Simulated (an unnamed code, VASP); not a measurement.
## AlCu in VASP and in the unnamed code

File INCAR:

```
PREC = Accurate
ENCUT = 600
EDIFF = 1E-6
ISMEAR = 0
SIGMA = 0.15
LREAL = False
LASPH = True
NELM = 120
ALGO = Normal
ISIF = 2
LWAVE = False
LCHARG = False
GGA = PS
NBANDS = 14
GGA_COMPAT = False
```

File KPOINTS:

```
Automatic mesh
0
Gamma
  16 16 16
```

Contents of POSCAR:

```
AlCu
1.0
    2.9559960808      0.0000000000      0.0000000000
    0.0000000000      2.9559960808      0.0000000000
    0.0000000000      0.0000000000      2.9559960808
Al Cu
1 1
Direct
   -0.0389039758     -0.0259472604      0.0000000000
    0.5165185711      0.5110171687      0.5000000000
```

Input for the unnamed code:

```yaml
crystal:
  lattice:
    - [2.9559960808, 0.0, 0.0]
    - [0.0, 2.9559960808, 0.0]
    - [0.0, 0.0, 2.9559960808]
  atoms:
    - { symbol: Al, position: [-0.0389039758, -0.0259472604, 0.0] }
    - { symbol: Cu, position: [0.5165185711, 0.5110171687, 0.5] }
basis:
  ecutwfc: 520.0
kpoints:
  mp_grid: { grid: [16, 16, 16] }
hamiltonian:
  xc: pbesol
  pseudopotentials: { kind: paw, paw: { folder: soft_1 } }
scf:
  occupations: { method: gaussian, width: 0.15 }
output:
  forces: true
  stress: true
  eigenvalues: true
```

Change from the starting cell: mode 4 frozen in at -0.115 Å and mode 5 at -0.077 Å (largest displacements).

Alike in both runs: task single point; functional PBEsol; k mesh 16 × 16 × 16; occupations gaussian, width 0.15 eV; no spin polarisation.

```csv
,VASP,unnamed code
version,VASP 6.6.1,unnamed code
potentials or method,"VASP PAW PBE potentials, release 64 (Al, Cu)","scalar-relativistic, plane waves, PAW"
plane-wave cutoff (eV),600,520
valence electrons in the cell,14,22
```

VASP gave:

* gap on the k mesh at the Fermi level (eV): none
* pressure (GPa): 2.6
* traceless stress, the component that is largest in VASP (GPa): 2.30
* rms of the force components (eV/Å): 0.542

Q: Estimate the unnamed code's values.

A: gap on the k mesh at the Fermi level (eV): none; pressure (GPa): 2.1; traceless stress, the component that is largest in VASP (GPa): 2.30; rms of the force components (eV/Å): 0.539.

VASP's potentials were made for PBE, not for PBEsol, and the unnamed code warns of the same on its side. Atom by atom the forces differ by 0.004 eV/Å (rms over components). A gap of «none» marks a metal or a gap that the smearing closes. VASP's potentials hold 14 valence electrons a cell and the unnamed code's 22, so a difference there can come from the potentials and not from the codes.

How long it took:

|  | VASP | unnamed code |
| --- | --- | --- |
| wall time | not given | 106 s |
| run on | 1 core | 1 thread |
| processor | virtual AMD Turin | Arm Neoverse N1 |
| launch command | `mpirun -np 1 vasp_std > vasp.out` | `dft run input.yaml --threads 1 --pin off --max-ram 2048MiB --backend cpu --events-out ev --progress --plain --runs-dir out` |

Each time is that of a single run on a host shared with other jobs, which can slow it. A time includes anything else that the run computed. The unnamed code was a development build.
